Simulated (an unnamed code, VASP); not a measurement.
InSb: VASP beside the unnamed code

```xyz
2
Lattice="0.0000 3.2599 3.2599 3.2599 0.0000 3.2599 3.2599 3.2599 0.0000" Properties=species:S:1:pos:R:3 pbc="T T T"
In    0.0000    0.0000    0.0000
Sb    4.8899    4.8899    4.8899
```

Alike in both runs: task relaxation of cell and atoms; functional PBEsol; k mesh 12 × 12 × 12; occupations fermi-dirac, width 0.15 eV; no spin polarisation.

|  | VASP | unnamed code |
| --- | --- | --- |
| version | VASP 6.6.1 | unnamed code |
| potentials or method | VASP PAW PBE potentials, release 64 (In_d, Sb) | scalar-relativistic, plane waves, PAW |
| plane-wave cutoff (eV) | 600 | 420 |
| valence electrons in the cell | 18 | 28 |

VASP gave:

| Item | Value |
| --- | --- |
| gap on the k mesh at the Fermi level, each at its own relaxed structure (eV) | none |
| relaxed volume (Å³/atom) | 34.69 |
| relaxed length of the cell vector where the two differ most in proportion (Å) | 4.612 |

Problem. What did the unnamed code give for the same quantities?

Solution. gap on the k mesh at the Fermi level, each at its own relaxed structure (eV): none; relaxed volume (Å³/atom): 34.64; relaxed length of the cell vector where the two differ most in proportion (Å): 4.610.

VASP's potentials were made for PBE, not for PBEsol. A gap of «none» marks a metal or a gap that the smearing closes. VASP's potentials hold 18 valence electrons a cell and the unnamed code's 28, so a difference there can come from the potentials and not from the codes.

Neither program's run includes spin-orbit coupling.

Time and hardware:

- unnamed code: 27 s of wall time on 1 thread of an Arm Neoverse V1, started by `dft run input.yaml --threads 1 --pin off --max-ram 3072MiB --backend cpu --events-out ev --progress --plain --runs-dir out`.

Each time is that of a single run on a shared host, so it is rough. The unnamed code's time covers its whole relaxation, of 2 steps. The unnamed code was a development build. These times show the scale of the cost.
